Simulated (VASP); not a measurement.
Set up this calculation in VASP 6.6.1, as the native input.

- Task: relaxation of cell and atoms
- Functional: PBE
- Potentials or basis: VASP PAW PBE potentials, release 64 (Re, Mo_sv, S)
- Cutoff: 600 eV
- k mesh: 3 × 3 × 3
- Occupations: gaussian, width 0.15 eV
- Spin: collinear spin
- Starting moments: [1.0, 1.0, 0.0, 0.0, 0.0, 0.0] μB
- Dipole correction: no
- Further INCAR settings: ALGO = Normal; EDIFF = 1e-07; IBRION = 2; EDIFFG = -0.08; NSW = 36; ISIF = 3

The structure of ReMoS4 lies in POSCAR:

```
ReMoS4
1.0
   -3.7116794900      3.7116794900      2.9330159900
    3.7116794900     -3.7116794900      2.9330159900
    3.7116794900      3.7116794900     -2.9330159900
Re Mo S
1 1 4
Direct
    0.0000000000      0.0000000000      0.0000000000
    0.5000000000      0.5000000000      0.0000000000
    0.4111889900      0.9111889900      0.8223779800
    0.0888110100      0.5888110100      0.1776220200
    0.5888110100      0.4111889900      0.5000000000
    0.9111889900      0.0888110100      0.5000000000
```

The cell was generated, and may not be a known phase.

The input as run:

INCAR

```
  PREC = Accurate
  ENCUT = 600
  EDIFF = 1E-7
  ISMEAR = 0
  SIGMA = 0.15
  LREAL = False
  LASPH = True
  NELM = 200
  ALGO = Normal
  ISIF = 3
  LWAVE = False
  LCHARG = False
  ISPIN = 2
  MAGMOM = 1 1 0 0 0 0
  LORBIT = 11
  LMAXMIX = 4
  GGA = PE
  IBRION = 2
  NSW = 36
  EDIFFG = -0.08
  GGA_COMPAT = False
  NELMIN = 4
```

KPOINTS

```
Automatic mesh
0
Gamma
  3 3 3
```

Potentials or basis: VASP PAW PBE potentials, release 64 (Re, Mo_sv, S).

Run with:

```bash
$ cat potpaw_PBE.64/Re/POTCAR potpaw_PBE.64/Mo_sv/POTCAR potpaw_PBE.64/S/POTCAR > POTCAR
$ mpirun -np 1 vasp_std > vasp.out
```

Results of the run:

The relaxed volume is 15.45 Å³/atom and the relaxed cell is a = 4.939 Å, b = 4.939 Å, c = 4.939 Å, α = 109.50°, β = 109.50°, γ = 109.41°. The space group after relaxing (to 0.1 Å) is I422 (No. 97), the energy gained by relaxing is 1491.5 meV/atom and the ionic steps are 10. The pressure after relaxing is 0.4 GPa, the largest force after relaxing is 0.031 eV/Å and the net moment is 0.00 μB per cell. The valence electrons inside the program's atomic spheres are Re 5.81; Mo 12.35; S 3.63.

Caveat: the k points lie up to 0.52 Å⁻¹ apart in the final cell; the volume moved by over 15 % at a fixed basis, so the end points are rough.

Wall time 36 min on 1 thread of Oxide Virtual Turin-like Processor, on a shared host, peak memory 0.42 GiB.
